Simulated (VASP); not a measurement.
MgSe: single point with PBE

Crystal: MgSe.

```
CELL_PARAMETERS angstrom
1.94908 1.12530 3.18407
-1.94908 1.12530 3.18407
0.00000 -2.25061 3.18407
ATOMIC_POSITIONS crystal
Mg 0.00000 0.00000 0.00000
Se 0.50000 0.50000 0.50000
```

```json
{
  "Program": "VASP 6.6.1",
  "Task": "single point",
  "Functional": "PBE",
  "Potentials or basis": "VASP PAW PBE potentials, release 64 (Mg, Se)",
  "Cutoff": "600 eV",
  "k mesh": "4 × 4 × 4",
  "Occupations": "gaussian, width 0.15 eV",
  "Spin": "no spin polarisation",
  "Dipole correction": "no",
  "Further INCAR settings": "ALGO = Normal; EDIFF = 1e-06; NBANDS = 11"
}
```

- Pressure: 0.1 GPa
- Band gap on the k mesh: 1.71 eV, indirect (least direct gap 2.36 eV)

Levels at points of the mesh, in eV from the valence-band top:
| k point | band 2 | band 3 | band 4 | band 5 | band 6 | band 7 |
| --- | --- | --- | --- | --- | --- | --- |
| (0.00, 0.00, 0.00) | 0.00 | 0.00 | 0.00 | 2.36 | 7.39 | 7.40 |
| (0.50, 0.00, 0.00) | -4.78 | -0.55 | -0.55 | 3.76 | 6.02 | 6.03 |
| (0.50, 0.50, 0.00) | -4.10 | -1.71 | -1.71 | 1.71 | 4.03 | 11.41 |
| (0.50, 0.50, 0.50) | -4.79 | -0.55 | -0.55 | 3.77 | 6.03 | 6.03 |

It took 4.2 s on 1 thread of Intel(R) Xeon(R) 6975P-C (Granite Rapids), on a shared host, peak memory 0.17 GiB.

Caveat: the k points lie up to 0.49 Å⁻¹ apart. A hybrid or GW would open this gap; PBE tends to underestimate it.
